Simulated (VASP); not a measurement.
# GaS in VASP: further runs, part 2 of 3

VASP 6.6.1. Earlier steps stand in the parts before.

## 4. Single point, PBE

Input file INCAR:

```
PREC = Accurate
ENCUT = 520
EDIFF = 1E-7
ISMEAR = 0
SIGMA = 0.05
LREAL = False
LASPH = True
NELM = 60
ALGO = Fast
ISIF = 2
LWAVE = False
LCHARG = False
LDIPOL = True
IDIPOL = 3
DIPOL = 0.5 0.5 0.500
GGA = PE
NBANDS = 48
LVHAR = True
LVACPOTAV = True
```

Input file KPOINTS:

```
Automatic mesh
0
Gamma
  6 6 1
```

Input file POSCAR:

```
GaS                                     
1.0
    3.5890998265     -0.0000000000      0.0000000000
   -1.7945499132      3.1082516239      0.0000000000
   -0.0000000000      0.0000000000     30.3305878412
  Ga              S             
     4     4
Direct
     0.3333333329999988    0.6666666670000012    0.3321348615746102
     0.3333333329999988    0.6666666670000012    0.4128980082686711
     0.6666666670000012    0.3333333329999988    0.5871019917313289
     0.6666666670000012    0.3333333329999988    0.6678651384253899
     0.6666666670000012    0.3333333329999988    0.2960529586706778
     0.6666666670000012    0.3333333329999988    0.4488451219112820
     0.3333333329999988    0.6666666670000012    0.5511548780887182
     0.3333333329999988    0.6666666670000012    0.7039470413293223
```

Potentials or basis: VASP PAW PBE potentials, release 64 (Ga_d, S).

Launch:

```
> cat potpaw_PBE.64/Ga_d/POTCAR potpaw_PBE.64/S/POTCAR > POTCAR
> mpirun -np 1 vasp_std > vasp.out
```

OUTCAR:

```text
PREC = Accurate
   ENCUT = 520
   EDIFF = 1E-7
   ISMEAR = 0
   LREAL = False
   LASPH = True
   NELM = 60
   ISIF = 2
   GGA = PE

 ion  position               nearest neighbor table
   1  0.333  0.667  0.332-   5 2.34   5 2.34   5 2.34   2 2.45
   2  0.333  0.667  0.413-   6 2.34   6 2.34   6 2.34   1 2.45
   3  0.667  0.333  0.587-   7 2.34   7 2.34   7 2.34   4 2.45
   4  0.667  0.333  0.668-   8 2.34   8 2.34   8 2.34   3 2.45
   5  0.667  0.333  0.296-   1 2.34   1 2.34   1 2.34
   6  0.667  0.333  0.449-   2 2.34   2 2.34   2 2.34
   7  0.333  0.667  0.551-   3 2.34   3 2.34   3 2.34
   8  0.333  0.667  0.704-   4 2.34   4 2.34   4 2.34

  LATTYP: Found a hexagonal cell.
 ALAT       =     3.5890998265
 C/A-ratio  =     8.4507506917

  Lattice vectors:

 A1 = (   3.5890998265,   0.0000000000,   0.0000000000)
 A2 = (  -1.7945499132,   3.1082516239,   0.0000000000)
 A3 = (   0.0000000000,   0.0000000000,  30.3305878412)

Analysis of symmetry for initial positions (statically):
=====================================================================
 Subroutine PRICEL returns:
[... 180 lines left out ...]
      1     -15.6672      2.00000
      2     -15.6655      2.00000
      3     -15.5399      2.00000
      4     -15.5399      2.00000
      5     -15.5398      2.00000
      6     -15.5398      2.00000
[... 346 lines left out ...]
     47       5.9152      0.00000
     48       5.9212      0.00000

------------------------ aborting loop because EDIFF is reached ----------------------------------------

  FORCE on cell =-STRESS in cart. coord.  units (eV):
  Direction    XX          YY          ZZ          XY          YZ          ZX
  --------------------------------------------------------------------------------------
  -------------------------------------------------------------------------------------
  Total        2.0695799      2.0695799      1.6593724      0.0000000      0.0000000      0.0000000
  in kB        9.7996429      9.7996429      7.8572744      0.0000000      0.0000000      0.0000000
  external PRESSURE =       9.1521868 kB  Pullay stress =       0.0000000 kB

 VOLUME and BASIS-vectors are now :
 -----------------------------------------------------------------------------
  energy-cutoff  :      520.00
  volume of cell :      338.36
      direct lattice vectors                 reciprocal lattice vectors
     3.589099827  0.000000000  0.000000000     0.278621395  0.160862137  0.000000000
    -1.794549913  3.108251624  0.000000000     0.000000000  0.321724275  0.000000000
     0.000000000  0.000000000 30.330587841     0.000000000  0.000000000  0.032970017

 POSITION                                       TOTAL-FORCE (eV/Angst)
 -----------------------------------------------------------------------------------
     -0.00000      2.07217     10.07385         0.000000      0.000000     -0.068062
     -0.00000      2.07217     12.52344         0.000000      0.000000      0.002095
      1.79455      1.03608     17.80715        -0.000000      0.000000     -0.002095
      1.79455      1.03608     20.25674         0.000000      0.000000      0.068062
      1.79455      1.03608      8.97946         0.000000     -0.000000     -0.078711
      1.79455      1.03608     13.61374         0.000000      0.000000     -0.015819
     -0.00000      2.07217     16.71685        -0.000000     -0.000000      0.015819
     -0.00000      2.07217     21.35113        -0.000000      0.000000      0.078711
 -----------------------------------------------------------------------------------
    total drift:                                0.000000      0.000000      0.000000

  FREE ENERGIE OF THE ION-ELECTRON SYSTEM (eV)
  ---------------------------------------------------
  free  energy   TOTEN  =       -33.2450000631 eV

  energy  without entropy=      -33.2450000631  energy(sigma->0) =      -33.24500006

 vacuum level on the upper side and lower side of the slab         4.835         4.835
```

OSZICAR:

```text
N       E                     dE             d eps       ncg     rms          rms(c)
DAV:   1     0.709601309734E+03    0.70960E+03   -0.34340E+04   720   0.181E+03
DAV:   2     0.873788624397E+02   -0.62222E+03   -0.59301E+03   760   0.493E+02
DAV:   3    -0.249661071256E+02   -0.11234E+03   -0.10925E+03   832   0.165E+02
[... 20 lines left out ...]
RMM:  24    -0.332449992320E+02   -0.11826E-05   -0.71601E-08   538   0.932E-04    0.413E-04
RMM:  25    -0.332449996673E+02   -0.43527E-06   -0.31421E-08   491   0.864E-04    0.151E-04
RMM:  26    -0.332449998402E+02   -0.17291E-06   -0.15533E-08   415   0.541E-04    0.134E-04
RMM:  27    -0.332450000122E+02   -0.17200E-06   -0.10980E-08   370   0.530E-04    0.123E-04
RMM:  28    -0.332450000631E+02   -0.50828E-07   -0.55007E-09   288   0.374E-04
   1 F= -.33245000E+02 E0= -.33245000E+02  d E =-.504329E-14
```

stdout:

```text
POSCAR found type information on POSCAR GaS
 POSCAR found :  2 types and       8 ions
 scaLAPACK will be used
 LDA part: xc-table for (Slater+PW92), standard interpolation
 POSCAR, INCAR and KPOINTS ok, starting setup
 FFT: planning ... GRIDC
 FFT: planning ... GRID_SOFT
 FFT: planning ... GRID
 WAVECAR not read
 entering main loop
 -----------------------------------------------------------------------------
|                                                                             |
|           W    W    AA    RRRRR   N    N  II  N    N   GGGG   !!!           |
|           W    W   A  A   R    R  NN   N  II  NN   N  G    G  !!!           |
|           W    W  A    A  R    R  N N  N  II  N N  N  G       !!!           |
|           W WW W  AAAAAA  RRRRR   N  N N  II  N  N N  G  GGG   !            |
|           WW  WW  A    A  R   R   N   NN  II  N   NN  G    G                |
|           W    W  A    A  R    R  N    N  II  N    N   GGGG   !!!           |
|                                                                             |
|     Did not find any points to average over, which means that no vacuum     |
|     field-free region was found. Please increase the size of  your cell     |
|     in the dimension of the dipole correction to obtain accurate            |
|     workfunction values.                                                    |
|                                                                             |
 -----------------------------------------------------------------------------
```

Run time: 4.9 min. Hardware: 1 thread of Intel Xeon Platinum 8488C (Sapphire Rapids), shared host; peak memory 0.49 GiB.

What came out:

```yaml
Free_energy: -33.2450 eV
Largest_force: 0.079 eV/Å
Band_gap_on_the_k_mesh: 2.13 eV (least direct gap 2.23 eV)
```

Forces in eV/Å, atoms in the order of the input:
```
Ga   0.000  0.000 -0.068
Ga   0.000  0.000  0.002
Ga   0.000  0.000 -0.002
Ga   0.000  0.000  0.068
S    0.000  0.000 -0.079
S    0.000  0.000 -0.016
S    0.000  0.000  0.016
S    0.000  0.000  0.079
```

Levels at points of the mesh, in eV from the valence-band top:
```tsv
k point	band 36	band 37	band 38	band 39	band 40	band 41
(0.00, 0.00, 0.00)	-0.99	-0.70	0.00	2.23	2.61	3.33
(0.50, 0.00, 0.00)	-2.03	-1.63	-1.37	2.13	2.28	2.42
```

## 5. Single point, PBE

INCAR: that of step 4 with these lines changed.

```diff
@@ -1,3 +1,3 @@
 PREC = Accurate
-ENCUT = 520
+ENCUT = 220
 EDIFF = 1E-7
```

Input file KPOINTS:

```
Automatic mesh
0
Gamma
  18 18 1
```

POSCAR is that of step 4.

Potentials or basis: VASP PAW PBE potentials, release 64 (Ga_d, S).

Launch:

```
> cat potpaw_PBE.64/Ga_d/POTCAR potpaw_PBE.64/S/POTCAR > POTCAR
> mpirun -np 1 vasp_std > vasp.out
```

OUTCAR:

```text
PREC = Accurate
   ENCUT = 220
   EDIFF = 1E-7
   ISMEAR = 0
   LREAL = False
   LASPH = True
   NELM = 60
   ISIF = 2
   GGA = PE

 ion  position               nearest neighbor table
   1  0.333  0.667  0.332-   5 2.34   5 2.34   5 2.34   2 2.45
   2  0.333  0.667  0.413-   6 2.34   6 2.34   6 2.34   1 2.45
   3  0.667  0.333  0.587-   7 2.34   7 2.34   7 2.34   4 2.45
   4  0.667  0.333  0.668-   8 2.34   8 2.34   8 2.34   3 2.45
   5  0.667  0.333  0.296-   1 2.34   1 2.34   1 2.34
   6  0.667  0.333  0.449-   2 2.34   2 2.34   2 2.34
   7  0.333  0.667  0.551-   3 2.34   3 2.34   3 2.34
   8  0.333  0.667  0.704-   4 2.34   4 2.34   4 2.34

  LATTYP: Found a hexagonal cell.
 ALAT       =     3.5890998265
 C/A-ratio  =     8.4507506917

  Lattice vectors:

 A1 = (   3.5890998265,   0.0000000000,   0.0000000000)
 A2 = (  -1.7945499132,   3.1082516239,   0.0000000000)
 A3 = (   0.0000000000,   0.0000000000,  30.3305878412)

Analysis of symmetry for initial positions (statically):
=====================================================================
 Subroutine PRICEL returns:
 Original cell was already a primitive cell.

 Routine SETGRP: Setting up the symmetry group for a
 hexagonal supercell.

 Subroutine GETGRP returns: Found 12 space group operations
 (whereof 12 operations were pure point group operations)
 out of a pool of 24 trial point group operations.

The static configuration has the point symmetry D_3d.

Analysis of symmetry for dynamics (positions and initial velocities):
=====================================================================
 Subroutine PRICEL returns:
 Original cell was already a primitive cell.

 Routine SETGRP: Setting up the symmetry group for a
 hexagonal supercell.

 Subroutine GETGRP returns: Found 12 space group operations
 (whereof 12 operations were pure point group operations)
 out of a pool of 24 trial point group operations.

The dynamic configuration has the point symmetry D_3d.

 Subroutine INISYM returns: Found 12 space group operations
 (whereof 12 operations are pure point group operations),
 and found     1 'primitive' translations

----------------------------------------------------------------------------------------

                                     Primitive cell

  volume of cell :     338.3627

  direct lattice vectors                    reciprocal lattice vectors
     3.589099827  0.000000000  0.000000000     0.278621395  0.160862137  0.000000000
    -1.794549913  3.108251624  0.000000000     0.000000000  0.321724275  0.000000000
     0.000000000  0.000000000 30.330587841     0.000000000  0.000000000  0.032970017

  length of vectors
     3.589099827  3.589099824 30.330587841     0.321724275  0.321724275  0.032970017

  position of ions in fractional coordinates (direct lattice)
     0.333333333  0.666666667  0.332134862
     0.333333333  0.666666667  0.412898008
     0.666666667  0.333333333  0.587101992
     0.666666667  0.333333333  0.667865138
     0.666666667  0.333333333  0.296052959
     0.666666667  0.333333333  0.448845122
     0.333333333  0.666666667  0.551154878
     0.333333333  0.666666667  0.703947041

  ion indices of the primitive-cell ions
[... 64 lines left out ...]
   number of dos      NEDOS =    301   number of ions     NIONS =      8
   total plane-waves  NPLWV =  48600
   dimension x,y,z NGX =    18 NGY =   18 NGZ =  150
   dimension x,y,z NGXF=    36 NGYF=   36 NGZF=  300
   ions per type =               4   4
   NGX,Y,Z   is equivalent  to a cutoff of   8.34,  8.34,  8.22 a.u.
   NGXF,Y,Z  is equivalent  to a cutoff of  16.68, 16.68, 16.44 a.u.
 SYSTEM =  unknown system
   PREC   = accura    normal or accurate (medium, high low for compatibility)
   ISTART =      0    job   : 0-new  1-cont  2-samecut
   ICHARG =      2    charge: 1-file 2-atom 10-const
   ISPIN  =      1    spin polarized calculation?
   LNONCOLLINEAR =      F non collinear calculations
   LSORBIT =      F    spin-orbit coupling
   LASPH  =      T    aspherical Exc in radial PAW
   ENCUT  =  220.0 eV  16.17 Ry    4.02 a.u.   4.34  4.34 36.68*2*pi/ulx,y,z
   NELM   =     60;   NELMIN=  2; NELMDL= -5     # of ELM steps
   EDIFF  = 0.1E-06   stopping-criterion for ELM
   LREAL  =      F    real-space projection
   EDIFFG = 0.1E-05   stopping-criterion for IOM
   NSW    =      0    number of steps for IOM
   IBRION =     -1    ionic relax: 0-MD 1-quasi-New 2-CG
   NFREE  =      0    steps in history (QN), initial steepest desc. (CG)
   ISIF   =      2    stress and relaxation
   ISYM   =      2    0-nonsym 1-usesym 2-fastsym
   POTIM  = 0.5000    time-step for ionic-motion
   TEBEG  =    0.0;   TEEND  =   0.0 temperature during run
   PSTRESS=    0.0 pullay stress
   NELECT =      76.0000    total number of electrons
   NUPDOWN=      -1.0000    fix difference up-down
   EMIN   =  10.00;   EMAX   =-10.00  energy-range for DOS
   EFERMI =   0.00;   METHOD = LEGACY
   ISMEAR =     0;   SIGMA  =   0.05  broadening in eV -4-tet -1-fermi 0-gaus
   EFERMI_NEDOS =   21; number of points for ismear=-14 and -15
   IALGO  =     68    algorithm
   IMIX   =      4    mixing-type and parameters
     AMIX     =   0.40;   BMIX     =  1.00
     AMIX_MAG =   1.60;   BMIX_MAG =  1.00
  volume/ion in A,a.u.               =      42.30       285.42
  Fermi-wavevector in a.u.,A,eV,Ry     =   0.995142  1.880546 13.473961  0.990308
  Thomas-Fermi vector in A             =   2.127142
   LORBIT       =      0    0 simple, 1 ext, 2 COOP (PROOUT), +10 PAW based schemes
   GGA     = PE    functional components
   LHFCALC =     F    Hartree Fock is set to
   AEXX    =    0.0000 exact exchange contribution
   IVDW    =     0    specifies the selected vdW correction
   LEPSILON=     F    determine dielectric tensor
   LRPA    =     F    only Hartree local field effects (RPA)
 non-spin polarized calculation
 RMM-DIIS sequential band-by-band and
 Gauss-broadening in eV      SIGMA  =   0.05
  energy-cutoff  :      220.00
  volume of cell :      338.36
 maximum number of plane-waves:      2599
 NGX is ok and might be reduce to    18
   NGX =  9   NGY =  9   NGZ = 73

 dipolmoment           0.000000      0.000000      0.000000 electrons x Angstroem

 number of electron      75.9999817 magnetization

 dipolmoment           0.000000      0.000000     -0.000000 electrons x Angstroem

 Free energy of the ion-electron system (eV)
  ---------------------------------------------------
  ext. energy  EPLUGINS =         0.00000000
  ---------------------------------------------------
  free energy    TOTEN  =       -32.59589397 eV

  energy without entropy =      -32.59589397  energy(sigma->0) =      -32.59589397

 E-fermi :  -0.8339     XC(G=0):  -5.2367

 val. band max:       -1.1119121481   @ k =   0.0556   0.0556   0.0000
 cond. band min:       0.9870938817   @ k =   0.5000   0.0000   0.0000
 fundamental gap:      2.0990060298
 Fermi energy:        -0.8339448003

 k-point     1 :       0.0000    0.0000    0.0000
  band No.  band energies     occupation
      1     -15.9088      2.00000
      2     -15.9008      2.00000
      3     -15.8016      2.00000
      4     -15.8016      2.00000
      5     -15.7983      2.00000
      6     -15.7983      2.00000
[... 1213 lines left out ...]
     47       4.0904      0.00000
     48       4.2406      0.00000

 [... further k-points ...]

------------------------ aborting loop because EDIFF is reached ----------------------------------------

  FORCE on cell =-STRESS in cart. coord.  units (eV):
  Direction    XX          YY          ZZ          XY          YZ          ZX
  --------------------------------------------------------------------------------------
  -------------------------------------------------------------------------------------
  Total      -14.2862742    -14.2862742    -15.0615792     -0.0000000     -0.0000000     -0.0000000
  in kB      -67.6467644    -67.6467643    -71.3179017     -0.0000000     -0.0000000     -0.0000000
  external PRESSURE =     -68.8704768 kB  Pullay stress =       0.0000000 kB

 VOLUME and BASIS-vectors are now :
 -----------------------------------------------------------------------------
  energy-cutoff  :      220.00
  volume of cell :      338.36
      direct lattice vectors                 reciprocal lattice vectors
     3.589099827  0.000000000  0.000000000     0.278621395  0.160862137  0.000000000
    -1.794549913  3.108251624  0.000000000     0.000000000  0.321724275  0.000000000
     0.000000000  0.000000000 30.330587841     0.000000000  0.000000000  0.032970017

 POSITION                                       TOTAL-FORCE (eV/Angst)
 -----------------------------------------------------------------------------------
     -0.00000      2.07217     10.07385        -0.000000     -0.000000     -0.038103
     -0.00000      2.07217     12.52344         0.000000      0.000000     -0.020726
      1.79455      1.03608     17.80715         0.000000      0.000000      0.020726
      1.79455      1.03608     20.25674         0.000000      0.000000      0.038103
      1.79455      1.03608      8.97946        -0.000000     -0.000000     -0.088146
      1.79455      1.03608     13.61374        -0.000000     -0.000000      0.000871
     -0.00000      2.07217     16.71685         0.000000      0.000000     -0.000871
     -0.00000      2.07217     21.35113         0.000000      0.000000      0.088146
 -----------------------------------------------------------------------------------
    total drift:                                0.000000      0.000000     -0.000000

  FREE ENERGIE OF THE ION-ELECTRON SYSTEM (eV)
  ---------------------------------------------------
  free  energy   TOTEN  =       -32.5958939708 eV

  energy  without entropy=      -32.5958939708  energy(sigma->0) =      -32.59589397

 vacuum level on the upper side and lower side of the slab         4.844         4.844
```

Run time: 4.7 min. Hardware: 1 thread of Intel Xeon Platinum 8488C (Sapphire Rapids), shared host; peak memory 0.28 GiB.

The run converged, but its numbers aren't listed here, since they failed a check.

Caveat: the cutoff lies under the usual one of these potentials, which adds a basis-set error.

(Continued in part 3 of 3.)
